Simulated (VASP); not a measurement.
# GaAs (F-43m) in VASP: single point with PBE

Aim: the single point of GaAs with PBE.

Everything below comes from runs of VASP 6.6.1. Logs are shortened: lines on timing, memory, paths and dates and some standing lists are left out, and cuts for length are marked.

### 1 The cell of the first run

The structure is cubic, space group F-43m (No. 216). Conventional cell: a = 5.750 Å, b = 5.750 Å, c = 5.750 Å, α = 90.00°, β = 90.00°, γ = 90.00°. Within 3.3 Å of Ga (site symmetry -43m) lie 4 As at 2.49 Å. As (site symmetry -43m) has 4 Ga at 2.49 Å within 3.3 Å.

### 2 Single point, PBE

INCAR reads:

```
PREC = Accurate
ENCUT = 500
EDIFF = 1E-6
ISMEAR = -1
SIGMA = 0.05
LREAL = F
LASPH = T
NELM = 120
ALGO = Normal
ISIF = 2
LWAVE = F
LCHARG = T
GGA = PE
LELF = T
LVHAR = T
NBANDS = 46
GGA_COMPAT = F
```

KPOINTS reads:

```
Automatic mesh
0
Gamma
  2 2 2
```

POSCAR reads:

```
GaAs
1.0
    5.7500000000      0.0000000000      0.0000000000
    0.0000000000      5.7500000000      0.0000000000
    0.0000000000      0.0000000000      5.7500000000
Ga As
4 4
Direct
    0.0000000000      0.0000000000      0.0000000000
    0.0000000000      0.5000000000      0.5000000000
    0.5000000000      0.0000000000      0.5000000000
    0.5000000000      0.5000000000      0.0000000000
    0.2500000000      0.2500000000      0.2500000000
    0.2500000000      0.7500000000      0.7500000000
    0.7500000000      0.2500000000      0.7500000000
    0.7500000000      0.7500000000      0.2500000000
```

Potentials or basis: VASP PAW PBE potentials, release 64 (Ga_d, As).

The run is started by

```sh
> cat potpaw_PBE.64/Ga_d/POTCAR potpaw_PBE.64/As/POTCAR > POTCAR
> mpirun -np 1 vasp_std > vasp.out
```

OUTCAR:

```text
PREC = Accurate
   ENCUT = 500
   EDIFF = 1E-6
   ISMEAR = -1
   LREAL = F
   LASPH = T
   NELM = 120
   ISIF = 2
   GGA = PE

 ion  position               nearest neighbor table
   1  0.000  0.000  0.000-   5 2.49   6 2.49   7 2.49   8 2.49
   2  0.000  0.500  0.500-   5 2.49   6 2.49   7 2.49   8 2.49
   3  0.500  0.000  0.500-   5 2.49   6 2.49   7 2.49   8 2.49
   4  0.500  0.500  0.000-   5 2.49   6 2.49   7 2.49   8 2.49
   5  0.250  0.250  0.250-   1 2.49   2 2.49   3 2.49   4 2.49
   6  0.250  0.750  0.750-   1 2.49   2 2.49   3 2.49   4 2.49
   7  0.750  0.250  0.750-   1 2.49   2 2.49   3 2.49   4 2.49
   8  0.750  0.750  0.250-   1 2.49   2 2.49   3 2.49   4 2.49

  LATTYP: Found a simple cubic cell.
 ALAT       =     5.7500000000

  Lattice vectors:

 A1 = (   5.7500000000,   0.0000000000,   0.0000000000)
 A2 = (   0.0000000000,   5.7500000000,   0.0000000000)
 A3 = (   0.0000000000,   0.0000000000,   5.7500000000)

Analysis of symmetry for initial positions (statically):
=====================================================================
 Subroutine PRICEL returns following result:

  LATTYP: Found a face centered cubic cell.
 ALAT       =     5.7500000000

  Lattice vectors:

 A1 = (   2.8750000000,  -2.8750000000,   0.0000000000)
 A2 = (   2.8750000000,   0.0000000000,   2.8750000000)
 A3 = (   0.0000000000,  -2.8750000000,   2.8750000000)

   4 primitive cells build up your supercell.

 Routine SETGRP: Setting up the symmetry group for a
 simple cubic supercell.

 Subroutine GETGRP returns: Found 24 space group operations
 (whereof 24 operations were pure point group operations)
 out of a pool of 48 trial point group operations.

The static configuration has the point symmetry T_d .

Analysis of symmetry for dynamics (positions and initial velocities):
=====================================================================
 Subroutine PRICEL returns following result:

  LATTYP: Found a face centered cubic cell.
 ALAT       =     5.7500000000

  Lattice vectors:

 A1 = (   2.8750000000,  -2.8750000000,   0.0000000000)
 A2 = (   2.8750000000,   0.0000000000,   2.8750000000)
 A3 = (   0.0000000000,  -2.8750000000,   2.8750000000)

   4 primitive cells build up your supercell.

 Routine SETGRP: Setting up the symmetry group for a
 simple cubic supercell.

 Subroutine GETGRP returns: Found 24 space group operations
 (whereof 24 operations were pure point group operations)
 out of a pool of 48 trial point group operations.

The dynamic configuration has the point symmetry T_d .

 Subroutine INISYM returns: Found 24 space group operations
 (whereof 24 operations are pure point group operations),
 and found     4 'primitive' translations

----------------------------------------------------------------------------------------

                                     Primitive cell

  volume of cell :      47.5273

  direct lattice vectors                    reciprocal lattice vectors
     2.875000000 -2.875000000  0.000000000     0.173913043 -0.173913043 -0.173913043
     2.875000000  0.000000000  2.875000000     0.173913043  0.173913043  0.173913043
     0.000000000 -2.875000000  2.875000000    -0.173913043 -0.173913043  0.173913043

  length of vectors
     4.065863992  4.065863992  4.065863992     0.301226227  0.301226227  0.301226227

  position of ions in fractional coordinates (direct lattice)
     0.000000000  0.000000000  0.000000000
     0.750000000  0.750000000  0.750000000

  ion indices of the primitive-cell ions
   primitive index   ion index
                 1           1
                 2           5

----------------------------------------------------------------------------------------

 KPOINTS: Automatic mesh

Automatic generation of k-mesh.
 Grid dimensions read from file:
 generate k-points for:    2    2    2

 Generating k-lattice:

  Cartesian coordinates                     Fractional coordinates (reciprocal lattice)
     0.086956522  0.000000000  0.000000000     0.500000000  0.000000000  0.000000000
     0.000000000  0.086956522  0.000000000     0.000000000  0.500000000  0.000000000
     0.000000000  0.000000000  0.086956522     0.000000000  0.000000000  0.500000000

  Length of vectors
     0.086956522  0.086956522  0.086956522

  Shift w.r.t. Gamma in fractional coordinates (k-lattice)
     0.000000000  0.000000000  0.000000000

 Subroutine IBZKPT returns following result:
 ===========================================

 Found      4 irreducible k-points:

 Following reciprocal coordinates:
            Coordinates               Weight
  0.000000  0.000000  0.000000      1.000000
  0.500000  0.000000  0.000000      3.000000
  0.500000  0.500000  0.000000      3.000000
  0.500000  0.500000  0.500000      1.000000
   k-points           NKPTS =      4   k-points in BZ     NKDIM =      4   number of bands    NBANDS=     46
   number of dos      NEDOS =    301   number of ions     NIONS =      8
   total plane-waves  NPLWV =  74088
   dimension x,y,z NGX =    42 NGY =   42 NGZ =   42
   dimension x,y,z NGXF=    84 NGYF=   84 NGZF=   84
   ions per type =               4   4
   NGX,Y,Z   is equivalent  to a cutoff of  12.14, 12.14, 12.14 a.u.
   NGXF,Y,Z  is equivalent  to a cutoff of  24.29, 24.29, 24.29 a.u.
 SYSTEM =  unknown system
   PREC   = accura    normal or accurate (medium, high low for compatibility)
   ISTART =      0    job   : 0-new  1-cont  2-samecut
   ICHARG =      2    charge: 1-file 2-atom 10-const
   ISPIN  =      1    spin polarized calculation?
   LNONCOLLINEAR =      F non collinear calculations
   LSORBIT =      F    spin-orbit coupling
   LASPH  =      T    aspherical Exc in radial PAW
   ENCUT  =  500.0 eV  36.75 Ry    6.06 a.u.  10.48 10.48 10.48*2*pi/ulx,y,z
   NELM   =    120;   NELMIN=  2; NELMDL= -5     # of ELM steps
   EDIFF  = 0.1E-05   stopping-criterion for ELM
   LREAL  =      F    real-space projection
   EDIFFG = 0.1E-04   stopping-criterion for IOM
   NSW    =      0    number of steps for IOM
   IBRION =     -1    ionic relax: 0-MD 1-quasi-New 2-CG
   NFREE  =      0    steps in history (QN), initial steepest desc. (CG)
   ISIF   =      2    stress and relaxation
   ISYM   =      2    0-nonsym 1-usesym 2-fastsym
   POTIM  = 0.5000    time-step for ionic-motion
   TEBEG  =    0.0;   TEEND  =   0.0 temperature during run
   PSTRESS=    0.0 pullay stress
   NELECT =      72.0000    total number of electrons
   NUPDOWN=      -1.0000    fix difference up-down
   EMIN   =  10.00;   EMAX   =-10.00  energy-range for DOS
   EFERMI =   0.00;   METHOD = LEGACY
   ISMEAR =    -1;   SIGMA  =   0.05  broadening in eV -4-tet -1-fermi 0-gaus
   EFERMI_NEDOS =   21; number of points for ismear=-14 and -15
   IALGO  =     38    algorithm
   IMIX   =      4    mixing-type and parameters
     AMIX     =   0.40;   BMIX     =  1.00
     AMIX_MAG =   1.60;   BMIX_MAG =  1.00
  volume/ion in A,a.u.               =      23.76       160.37
  Fermi-wavevector in a.u.,A,eV,Ry     =   1.184453  2.238292 19.088005  1.402929
  Thomas-Fermi vector in A             =   2.320667
   LORBIT       =      0    0 simple, 1 ext, 2 COOP (PROOUT), +10 PAW based schemes
   GGA     = PE    functional components
   LHFCALC =     F    Hartree Fock is set to
   AEXX    =    0.0000 exact exchange contribution
   IVDW    =     0    specifies the selected vdW correction
   LEPSILON=     F    determine dielectric tensor
   LRPA    =     F    only Hartree local field effects (RPA)
 non-spin polarized calculation
  energy-cutoff  :      500.00
  volume of cell :      190.11
 maximum number of plane-waves:      4828
 NGX is ok and might be reduce to    42

 number of electron      72.0000082 magnetization

 Free energy of the ion-electron system (eV)
  ---------------------------------------------------
  ext. energy  EPLUGINS =         0.00000000
  ---------------------------------------------------
  free energy    TOTEN  =       -32.33020675 eV

  energy without entropy =      -32.30871002  energy(sigma->0) =      -32.31945839

 E-fermi :   3.6195     XC(G=0):  -9.3343

 val. band max:        3.5177242056   @ k =   0.0000   0.0000   0.0000
 cond. band min:       3.6511089525   @ k =   0.0000   0.0000   0.0000
 fundamental gap:      0.1333847469
 Fermi energy:         3.6194581754

 k-point     1 :       0.0000    0.0000    0.0000
  band No.  band energies     occupation
      1     -11.3488      2.00000
      2     -11.3488      2.00000
      3     -11.3488      2.00000
      4     -11.2583      2.00000
      5     -11.2583      2.00000
      6     -11.2583      2.00000
[... 38 lines left out ...]
     45       7.1983      0.00000
     46       7.1983      0.00000

 k-point     2 :       0.5000    0.0000    0.0000
  band No.  band energies     occupation
      1     -11.3374      2.00000
      2     -11.3374      2.00000
      3     -11.3087      2.00000
      4     -11.3087      2.00000
      5     -11.2384      2.00000
      6     -11.2384      2.00000
[... 38 lines left out ...]
     45       8.7348      0.00000
     46       8.7348      0.00000

 k-point     3 :       0.5000    0.5000    0.0000
  band No.  band energies     occupation
      1     -11.3187      2.00000
      2     -11.3187      2.00000
      3     -11.3187      2.00000
      4     -11.3187      2.00000
      5     -11.2390      2.00000
      6     -11.2390      2.00000
[... 38 lines left out ...]
     45       9.0445      0.00000
     46       9.0942      0.00000

 k-point     4 :       0.5000    0.5000    0.5000
  band No.  band energies     occupation
      1     -11.3206      2.00000
      2     -11.3206      2.00000
      3     -11.3206      2.00000
      4     -11.3206      2.00000
      5     -11.2422      2.00000
      6     -11.2422      2.00000
[... 38 lines left out ...]
     45       8.1024      0.00000
     46       8.1024      0.00000

------------------------ aborting loop because EDIFF is reached ----------------------------------------

  FORCE on cell =-STRESS in cart. coord.  units (eV):
  Direction    XX          YY          ZZ          XY          YZ          ZX
  --------------------------------------------------------------------------------------
  -------------------------------------------------------------------------------------
  Total        0.8071692      0.8071692      0.8071692     -0.0000000      0.0000000     -0.0000000
  in kB        6.8025486      6.8025486      6.8025486     -0.0000000      0.0000000     -0.0000000
  external PRESSURE =       6.8025486 kB  Pullay stress =       0.0000000 kB

 VOLUME and BASIS-vectors are now :
 -----------------------------------------------------------------------------
  energy-cutoff  :      500.00
  volume of cell :      190.11
      direct lattice vectors                 reciprocal lattice vectors
     5.750000000  0.000000000  0.000000000     0.173913043  0.000000000  0.000000000
     0.000000000  5.750000000  0.000000000     0.000000000  0.173913043  0.000000000
     0.000000000  0.000000000  5.750000000     0.000000000  0.000000000  0.173913043

 POSITION                                       TOTAL-FORCE (eV/Angst)
 -----------------------------------------------------------------------------------
      0.00000      0.00000      0.00000         0.000000     -0.000000      0.000000
      0.00000      2.87500      2.87500         0.000000     -0.000000      0.000000
      2.87500      0.00000      2.87500         0.000000      0.000000     -0.000000
      2.87500      2.87500      0.00000         0.000000     -0.000000      0.000000
      1.43750      1.43750      1.43750        -0.000000      0.000000     -0.000000
      1.43750      4.31250      4.31250        -0.000000      0.000000     -0.000000
      4.31250      1.43750      4.31250        -0.000000      0.000000     -0.000000
      4.31250      4.31250      1.43750        -0.000000      0.000000     -0.000000
 -----------------------------------------------------------------------------------
    total drift:                                0.000000     -0.000000     -0.000000

  FREE ENERGIE OF THE ION-ELECTRON SYSTEM (eV)
  ---------------------------------------------------
  free  energy   TOTEN  =       -32.3302067515 eV

  energy  without entropy=      -32.3087100243  energy(sigma->0) =      -32.31945839
```

It took 64 s on 1 thread of Intel Xeon 8481C, shared host; peak memory 0.26 GiB.

Results:

* Free energy: -32.3302 eV
* Pressure: 0.7 GPa
* Band gap on the k mesh: 0.13 eV

Caveat: the k points lie up to 0.55 Å⁻¹ apart; semilocal functionals underestimate gaps, and a narrow one can read as zero.
